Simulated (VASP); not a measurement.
# InAs: single point with PBE

Crystal: InAs.

```
In As
1.0
     0.00000    3.01800    3.01800
     3.01800    0.00000    3.01800
     3.01800    3.01800    0.00000
In As
1 1
Direct
  0.00000 0.00000 0.00000
  0.25000 0.25000 0.25000
```

| Quantity | Value |
| --- | --- |
| Program | VASP 6.6.1 |
| Task | single point |
| Functional | PBE |
| Potentials or basis | VASP PAW PBE potentials, release 64 (In_d, As) |
| Cutoff | 500 eV |
| k mesh | 16 × 16 × 16 |
| Occupations | gaussian, width 0.1 eV |
| Spin | no spin polarisation |
| Dipole correction | no |
| Further INCAR settings | ALGO = Normal; EDIFF = 1e-06; NBANDS = 16 |

| Quantity | Value |
| --- | --- |
| Pressure | 4.3 GPa |
| Band gap on the k mesh | zero (filled and empty bands touch) |

Levels at points of the mesh, in eV from the Fermi level:
| k point | band 6 | band 7 | band 8 | band 9 | band 10 | band 11 | band 12 | band 13 |
| --- | --- | --- | --- | --- | --- | --- | --- | --- |
| (0.00, 0.00, 0.00) | -11.98 | -0.25 | -0.09 | -0.09 | -0.09 | 3.82 | 3.82 | 3.82 |
| (0.50, 0.00, 0.00) | -10.50 | -5.88 | -1.08 | -1.08 | 0.88 | 4.60 | 4.60 | 6.78 |
| (0.50, 0.50, 0.00) | -9.95 | -5.95 | -2.43 | -2.43 | 1.45 | 1.98 | 9.13 | 9.23 |

Wall time 96 s on 1 thread of Intel Xeon 8481C, with other jobs on the host, peak memory 0.27 GiB.

Caveat: the cell stands under pressure; semilocal functionals underestimate gaps, and a narrow one can read as zero; spin-orbit coupling is left out, which moves the levels of the heavy elements.
